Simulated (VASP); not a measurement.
# GaN (Fm-3m) in VASP: elastic constants with r2SCAN+D3(BJ)

Aim: the elastic constants of GaN with r2SCAN+D3(BJ).

Everything below comes from runs of VASP 6.6.1. Logs are shortened: lines on timing, memory, paths and dates and some standing lists are left out, and cuts for length are marked.

## 1. The cell of the first run

It takes space group Fm-3m (No. 225, cubic). The conventional cell has a = 4.270 Å, b = 4.270 Å, c = 4.270 Å, α = 90.00°, β = 90.00°, γ = 90.00°. Ga (site symmetry m-3m) has 6 N at 2.14 Å within 2.8 Å. N (site symmetry m-3m) has 6 Ga at 2.14 Å within 2.8 Å.

## 2. Elastic constants, r2SCAN+D3(BJ)

Input file INCAR:

```
ALGO     = Normal         # electronic algorithm
EDIFF    = 1E-8           # SCF threshold, eV
ENCUT    = 600            # plane-wave cutoff, eV
IBRION   = 6              # ionic algorithm
ISIF     = 3              # what is computed and relaxed
ISMEAR   = 0              # smearing method
IVDW     = 12             # dispersion correction
LASPH    = True           # aspherical terms in the spheres
LCHARG   = True           # write CHGCAR
LMIXTAU  = True         
LREAL    = False          # projectors in reciprocal space
LWAVE    = False          # write WAVECAR
METAGGA  = R2SCAN         # meta-GGA
NELM     = 60             # most SCF steps
NFREE    = 2            
NSW      = 1              # ionic steps
POTIM    = 0.015          # step
PREC     = Accurate       # precision mode
SIGMA    = 0.01           # smearing width, eV
VDW_A1   = 0.49484001   
VDW_A2   = 5.73083694   
VDW_S6   = 1.0          
VDW_S8   = 0.78981345
```

Input file KPOINTS:

```
k-points
0
Gamma
  9 9 9
```

Input file POSCAR:

```
GaN
1.0
    0.0000000000      2.1352350000      2.1352350000
    2.1352350000      0.0000000000      2.1352350000
    2.1352350000      2.1352350000      0.0000000000
Ga N
1 1
Direct
    0.0000000000      0.0000000000      0.0000000000
    0.5000000000      0.5000000000      0.5000000000
```

Potentials or basis: VASP PAW PBE potentials, release 64 (Ga_d, N).

Launch:

```
$ cat potpaw_PBE.64/Ga_d/POTCAR potpaw_PBE.64/N/POTCAR > POTCAR
$ mpirun -np 1 vasp_std > vasp.out
```

OUTCAR:

```text
EDIFF = 1E-8
   ENCUT = 600
   IBRION = 6
   ISIF = 3
   ISMEAR = 0
   IVDW = 12
   LASPH = True
   LREAL = False
   METAGGA = R2SCAN
   NELM = 60
   NFREE = 2
   NSW = 1
   POTIM = 0.015
   PREC = Accurate
 IVDW          = 12

 ion  position               nearest neighbor table
   1  0.000  0.000  0.000-   2 2.14   2 2.14   2 2.14   2 2.14   2 2.14   2 2.14
   2  0.500  0.500  0.500-   1 2.14   1 2.14   1 2.14   1 2.14   1 2.14   1 2.14

  LATTYP: Found a face centered cubic cell.
 ALAT       =     4.2704700000

  Lattice vectors:

 A1 = (   0.0000000000,   2.1352350000,   2.1352350000)
 A2 = (   2.1352350000,   0.0000000000,   2.1352350000)
 A3 = (   2.1352350000,   2.1352350000,   0.0000000000)

Analysis of symmetry for initial positions (statically):
=====================================================================
 Subroutine PRICEL returns:
 Original cell was already a primitive cell.

 Routine SETGRP: Setting up the symmetry group for a
 face centered cubic supercell.

 Subroutine GETGRP returns: Found 48 space group operations
 (whereof 48 operations were pure point group operations)
 out of a pool of 48 trial point group operations.

The static configuration has the point symmetry O_h .

Analysis of symmetry for dynamics (positions and initial velocities):
=====================================================================
 Subroutine PRICEL returns:
 Original cell was already a primitive cell.

 Routine SETGRP: Setting up the symmetry group for a
 face centered cubic supercell.

 Subroutine GETGRP returns: Found 48 space group operations
 (whereof 48 operations were pure point group operations)
 out of a pool of 48 trial point group operations.

The dynamic configuration has the point symmetry O_h .

 Subroutine INISYM returns: Found 48 space group operations
 (whereof 48 operations are pure point group operations),
 and found     1 'primitive' translations

----------------------------------------------------------------------------------------

                                     Primitive cell

  volume of cell :      19.4700

  direct lattice vectors                    reciprocal lattice vectors
     0.000000000  2.135235000  2.135235000    -0.234166263  0.234166263  0.234166263
     2.135235000  0.000000000  2.135235000     0.234166263 -0.234166263  0.234166263
     2.135235000  2.135235000  0.000000000     0.234166263  0.234166263 -0.234166263

  length of vectors
     3.019678296  3.019678296  3.019678296     0.405587864  0.405587864  0.405587864

  position of ions in fractional coordinates (direct lattice)
     0.000000000  0.000000000  0.000000000
     0.500000000  0.500000000  0.500000000

  ion indices of the primitive-cell ions
   primitive index   ion index
                 1           1
                 2           2

----------------------------------------------------------------------------------------

 KPOINTS: k-points

Automatic generation of k-mesh.
 Grid dimensions read from file:
 generate k-points for:    9    9    9

 Generating k-lattice:

  Cartesian coordinates                     Fractional coordinates (reciprocal lattice)
    -0.026018474  0.026018474  0.026018474     0.111111111  0.000000000  0.000000000
     0.026018474 -0.026018474  0.026018474     0.000000000  0.111111111  0.000000000
     0.026018474  0.026018474 -0.026018474     0.000000000  0.000000000  0.111111111

  Length of vectors
     0.045065318  0.045065318  0.045065318

[... 82 lines left out ...]
   LEPSILON=     F    determine dielectric tensor
   LRPA    =     F    only Hartree local field effects (RPA)
 finite differences with symmetry
 non-spin polarized calculation
 Gauss-broadening in eV      SIGMA  =   0.01
  energy-cutoff  :      600.00
  volume of cell :       19.47
 maximum number of plane-waves:       659
   NGX = 13   NGY = 13   NGZ = 13

--------------------------------------- Ionic step        1  -------------------------------------------

 number of electron      18.0000005 magnetization

 Free energy of the ion-electron system (eV)
  ---------------------------------------------------
  ext. energy  EPLUGINS =         0.00000000
  ---------------------------------------------------
  free energy    TOTEN  =       -20.96249029 eV

  energy without entropy =      -20.96249029  energy(sigma->0) =      -20.96249029

------------------------ aborting loop because EDIFF is reached ----------------------------------------

 Edisp (eV)   -0.28219

 E8    (eV) :    -0.0890
[... 105 lines left out ...]
  FREE ENERGIE OF THE ION-ELECTRON SYSTEM (eV)
  ---------------------------------------------------
  free  energy   TOTEN  =       -21.2582379198 eV

  energy  without entropy=      -21.2582379198  energy(sigma->0) =      -21.25823792

[... ionic steps 4 to 14 ...]

--------------------------------------- Ionic step       15  -------------------------------------------

 number of electron      18.0000002 magnetization

------------------------ aborting loop because EDIFF is reached ----------------------------------------
[... 75 lines left out ...]
--------------------------------------- Ionic step       17  -------------------------------------------

 number of electron      18.0000006 magnetization

 Free energy of the ion-electron system (eV)
  ---------------------------------------------------
  ext. energy  EPLUGINS =         0.00000000
  ---------------------------------------------------
  free energy    TOTEN  =       -20.96226681 eV

  energy without entropy =      -20.96226681  energy(sigma->0) =      -20.96226681

 E-fermi :   7.3056     XC(G=0): -13.9755

 val. band max:        7.2605878134   @ k =   0.0000  -0.2222   0.1111
 cond. band min:       8.4101691884   @ k =   0.4444   0.4444   0.0000
 fundamental gap:      1.1495813750
 Fermi energy:         7.3056201725

 k-point     1 :       0.0000    0.0000    0.0000
  band No.  band energies     occupation
      1     -10.4786      2.00000
      2      -7.1317      2.00000
      3      -7.1317      2.00000
      4      -7.1316      2.00000
      5      -7.0696      2.00000
      6      -7.0693      2.00000
      7       6.7908      2.00000
      8       6.7915      2.00000
      9       6.7915      2.00000
     10       9.7056      0.00000
     11      22.5397      0.00000
     12      22.5397      0.00000
     13      22.5468      0.00000
[... 354 lines left out ...]
  band No.  band energies     occupation
      1      -8.9931      2.00000
      2      -7.2834      2.00000
      3      -6.9725      2.00000
      4      -6.8883      2.00000
      5      -6.8883      2.00000
      6      -4.6851      2.00000
      7       0.6292      2.00000
      8       4.3493      2.00000
      9       4.3501      2.00000
     10       8.4102      0.00000
     11      15.8262      0.00000
     12      19.7714      0.00000
     13      22.4115      0.00000

 [... further k-points ...]

------------------------ aborting loop because EDIFF is reached ----------------------------------------

 Edisp (eV)   -0.28219

 E8    (eV) :    -0.0890
[... 25 lines left out ...]
  FREE ENERGIE OF THE ION-ELECTRON SYSTEM (eV)
  ---------------------------------------------------
  free  energy   TOTEN  =       -21.2444527606 eV

  energy  without entropy=      -21.2444527606  energy(sigma->0) =      -21.24445276

 INTERNAL STRAIN TENSORS FROM STRAINED CELLS
 ============================================

 INTERNAL STRAIN TENSOR FOR ION    1 for displacements in x,y,z  (eV/Angst):
          X           Y           Z          XY          YZ          ZX
  --------------------------------------------------------------------------------
  x     0.00000    -0.00000     0.00000     0.00000     0.00000     0.00000
  y    -0.00000    -0.00000    -0.00000    -0.00000     0.00000     0.00000
  z     0.00000     0.00000    -0.00000     0.00000    -0.00000    -0.00000

 INTERNAL STRAIN TENSORS FROM DISPLACED ATOMS
 ============================================

 INTERNAL STRAIN TENSOR FOR ION    1 for displacements in x,y,z  (eV/Angst):
          X           Y           Z          XY          YZ          ZX
  --------------------------------------------------------------------------------
  x     0.00000     0.00000     0.00000     0.00000     0.00000     0.00000
  y     0.00000     0.00000     0.00000     0.00000     0.00000     0.00000
  z     0.00000     0.00000     0.00000     0.00000     0.00000     0.00000

 INTERNAL STRAIN TENSOR FOR ION    2 for displacements in x,y,z  (eV/Angst):
          X           Y           Z          XY          YZ          ZX
  --------------------------------------------------------------------------------
  x     0.00000     0.00000     0.00000     0.00000     0.00000     0.00000
  y     0.00000     0.00000     0.00000     0.00000     0.00000     0.00000
  z     0.00000     0.00000     0.00000     0.00000     0.00000     0.00000

 Eigenvectors and eigenvalues of the dynamical matrix
 ----------------------------------------------------

   1 f  =    6.449211 THz    40.521590 2PiTHz  215.122534 cm-1    26.671783 meV
             X         Y         Z           dx          dy          dz
      0.000000  0.000000  0.000000     0.000000    0.486894    0.000000
      2.135235  2.135235  2.135235     0.000000   -0.873461    0.000000
[... 21 lines left out ...]
   6 f/i=    0.564085 THz     3.544250 2PiTHz   18.815849 cm-1     2.332867 meV
             X         Y         Z           dx          dy          dz
      0.000000  0.000000  0.000000     0.000000    0.000000    0.873461
      2.135235  2.135235  2.135235     0.000000    0.000000    0.486894

--------------------------------------------------------------------------------------------------------

 ELASTIC MODULI CONTR FROM IONIC RELAXATION (kBar)
 Direction    XX          YY          ZZ          XY          YZ          ZX
 --------------------------------------------------------------------------------
 XX           0.0000      0.0000      0.0000      0.0000      0.0000      0.0000
 YY           0.0000      0.0000      0.0000      0.0000      0.0000      0.0000
 ZZ           0.0000      0.0000      0.0000      0.0000      0.0000      0.0000
 XY           0.0000      0.0000      0.0000      0.0000      0.0000      0.0000
 YZ           0.0000      0.0000      0.0000      0.0000      0.0000      0.0000
 ZX           0.0000      0.0000      0.0000      0.0000      0.0000      0.0000
 --------------------------------------------------------------------------------

 TOTAL ELASTIC MODULI (kBar)
 Direction    XX          YY          ZZ          XY          YZ          ZX
 --------------------------------------------------------------------------------
 XX        3208.6156   1676.4126   1676.4126      0.0000      0.0000     -0.0000
 YY        1676.4126   3208.6156   1676.4126      0.0000     -0.0000      0.0000
 ZZ        1676.4126   1676.4126   3208.6156     -0.0000      0.0000      0.0000
 XY           0.0000      0.0000     -0.0000   2262.0855      0.0000      0.0000
 YZ           0.0000     -0.0000      0.0000      0.0000   2262.0855      0.0000
 ZX          -0.0000      0.0000      0.0000      0.0000      0.0000   2262.0855
 --------------------------------------------------------------------------------
```

Run time: 16 min. Hardware: 1 thread of Intel Xeon Platinum 8488C (Sapphire Rapids), shared host; peak memory 0.26 GiB.

Results:

- Elastic constants C11, C12, C44: 311, 158, 226 GPa
- Voigt bulk modulus: 209 GPa
- Highest phonon frequency at Γ, LO-TO splitting left out: 215 cm⁻¹
- Dispersion energy per atom: -0.141 eV

Phonon frequencies in cm⁻¹ (negative: imaginary):
| q point | frequencies |
| --- | --- |
| (0.000, 0.000, 0.000) | -19 -19 -19 215 215 215 |

Elastic tensor in Voigt notation (GPa, in the Cartesian axes of the cell as first typed):
```
311 158 158   0   0   0
158 311 158   0   0   0
158 158 311   0   0   0
  0   0   0 226   0   0
  0   0   0   0 226   0
  0   0   0   0   0 226
```

Clamped-ion elastic tensor (GPa):
```
311 158 158   0   0   0
158 311 158   0   0   0
158 158 311   0   0   0
  0   0   0 226   0   0
  0   0   0   0 226   0
  0   0   0   0   0 226
```

Note on the elastic constants: the cell is under a tension of 9.8 GPa (a pressure of −9.8 GPa), the mean of the first three numbers on the first "in kB" line of OUTCAR. VASP's IBRION = 6 tables leave the pressure out of the nine constants of the upper-left block (C11, C12, …, C33). This is a convention, and it matters only for a stressed cell: the moduli and the test of stability need the slopes of stress against strain, which include it. So 9.8 GPa was taken from those nine, and the others, such as C44, are unchanged. That makes C11 311 GPa in place of 321, and the Voigt bulk modulus 209 GPa in place of 219. The table in the OUTCAR excerpt is as VASP printed it.

Caveat: the cell is under stress, which shifts elastic constants; some modes are imaginary; three body term missing; the PAW data sets were made with another functional, which shifts forces and pressure a little.
